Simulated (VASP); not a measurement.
Write the native input for VASP 6.6.1 that does the following.

```yaml
Task: single point
Functional: PBE
Potentials_or_basis: VASP PAW PBE potentials, release 64 (Cu, F)
Cutoff: 600 eV
k_mesh: 8 × 8 × 8
Occupations: fermi-dirac, width 0.1 eV
Spin: collinear spin, zero start
Starting_moments: "[0.0, 0.0, 0.0, 0.0] μB"
Dipole_correction: no
Further_INCAR_settings: ALGO = Normal; EDIFF = 1e-06; NBANDS = 28
```

The structure of CuF3 lies in POSCAR:

```
CuF3
1.0
    3.7229815100      0.0000000000      0.0000000000
    0.0000000000      3.7229815100      0.0000000000
    0.0000000000      0.0000000000      3.7229815100
Cu F
1 3
Direct
    0.0000000000      0.0000000000      0.0000000000
    0.5000000000      0.0000000000      0.0000000000
    0.0000000000      0.5000000000      0.0000000000
    0.0000000000      0.0000000000      0.5000000000
```

One way to write it, as run:

INCAR

```
SYSTEM = CuF3
PREC = Accurate
ENCUT = 600
EDIFF = 1E-6
ISMEAR = -1
SIGMA = 0.1
LREAL = .False.
LASPH = .True.
NELM = 200
ALGO = Normal
ISIF = 2
LWAVE = .False.
LCHARG = .True.
ISPIN = 2
MAGMOM = 0 0 0 0
LORBIT = 11
LMAXMIX = 4
GGA = PE
LELF = .True.
LVHAR = .True.
NBANDS = 28
GGA_COMPAT = .False.
```

KPOINTS

```
regular mesh
0
Gamma
  8 8 8
  0 0 0
```

Potentials or basis: VASP PAW PBE potentials, release 64 (Cu, F).

Run with:

```sh
$ cat potpaw_PBE.64/Cu/POTCAR potpaw_PBE.64/F/POTCAR > POTCAR
$ mpirun -np 1 vasp_std > vasp.out
```

It gave:

- Pressure: 6.2 GPa
- Band gap on the k mesh: zero (filled and empty bands overlap)
- Net moment: 0.00 μB per cell
- Valence electrons inside the program's atomic spheres: Cu 9.77; F 6.06

Caveat: the cell stands under pressure.

Run time: 2.7 min on 1 thread of Intel Xeon 8481C, with other jobs on the host, peak memory 0.24 GiB.
